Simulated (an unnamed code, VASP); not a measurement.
## Ta3AlN4: VASP beside the unnamed code

File INCAR:

```
SYSTEM = Ta3AlN4
  PREC = Accurate
  ENCUT = 520
  EDIFF = 1E-6
  ISMEAR = 0
  SIGMA = 0.1
  LREAL = .FALSE.
  LASPH = .TRUE.
  NELM = 80
  ALGO = Normal
  ISIF = 2
  LWAVE = .FALSE.
  LCHARG = .FALSE.
  GGA = PE
  NBANDS = 38
```

Contents of KPOINTS:

```
Automatic mesh
0
G
  6 4 4
  0 0 0
```

Contents of POSCAR:

```
Ta3AlN4
1.0
    3.3573092400      0.0000000000      0.0000000000
    0.0000000000      4.7479522600      0.0000000000
    0.0000000000      0.0000000000      6.7146184800
Ta Al N
3 1 4
Direct
    0.0000000000      0.0000000000      0.0000000000
    0.5000000000      0.5000000000      0.2500000000
    0.5000000000      0.5000000000      0.7500000000
    0.0000000000      0.0000000000      0.5000000000
    0.0000000000      0.5000000000      0.0000000000
    0.5000000000      0.0000000000      0.2500000000
    0.0000000000      0.5000000000      0.5000000000
    0.5000000000      0.0000000000      0.7500000000
```

Input for the unnamed code:

```yaml
crystal:
  lattice:
    - [3.35730924, 0.0, 0.0]
    - [0.0, 4.74795226, 0.0]
    - [0.0, 0.0, 6.71461848]
  atoms:
    - { symbol: Ta, position: [0.0, 0.0, 0.0] }
    - { symbol: Ta, position: [0.5, 0.5, 0.25] }
    - { symbol: Ta, position: [0.5, 0.5, 0.75] }
    - { symbol: Al, position: [0.0, 0.0, 0.5] }
    - { symbol: "N", position: [0.0, 0.5, 0.0] }
    - { symbol: "N", position: [0.5, 0.0, 0.25] }
    - { symbol: "N", position: [0.0, 0.5, 0.5] }
    - { symbol: "N", position: [0.5, 0.0, 0.75] }
basis:
  ecutwfc: 420
kpoints:
  mp_grid: { grid: [6, 4, 4] }
hamiltonian:
  xc: pbe
scf:
  occupations: { method: gaussian, width: 0.1 }
  lower_state_search: "off"
output:
  forces: true
  stress: true
  eigenvalues: true
```

Alike in both runs: task single point; functional PBE; k mesh 6 × 4 × 4; occupations gaussian, width 0.1 eV; no spin polarisation.

|  | VASP | unnamed code |
| --- | --- | --- |
| version | VASP 6.6.1 | unnamed code |
| potentials or method | VASP PAW PBE potentials, release 64 (Ta_pv, Al, N) | scalar-relativistic, plane waves, PAW |
| plane-wave cutoff (eV) | 520 | 420 |
| valence electrons in the cell | 56 | 62 |

VASP gave:

```
gap on the k mesh at the Fermi level (eV) : none
rms of the force components (eV/Å)        : 0.241
```

Q: What did the unnamed code give for the same quantities?

A: gap on the k mesh at the Fermi level (eV): none; rms of the force components (eV/Å): 0.237.

Atom by atom the forces differ by 0.004 eV/Å (rms over components). A gap of «none» marks a metal or a gap that the smearing closes. VASP's potentials hold 56 valence electrons a cell and the unnamed code's 62, so a difference there can come from the potentials and not from the codes.

Neither program's run includes spin-orbit coupling.

How long it took:

- unnamed code: 15 s of wall time on 1 thread of an Intel Xeon at 2.5 GHz (Skylake/Cascade Lake), started by `dft run input.yaml --threads 1 --pin off --max-ram 2560MiB --backend cpu --events-out ev --progress --plain --runs-dir out`.

Each run was timed once on a shared host, so it is rough. A run may also have computed things that aren't shown. The unnamed code was a development build.
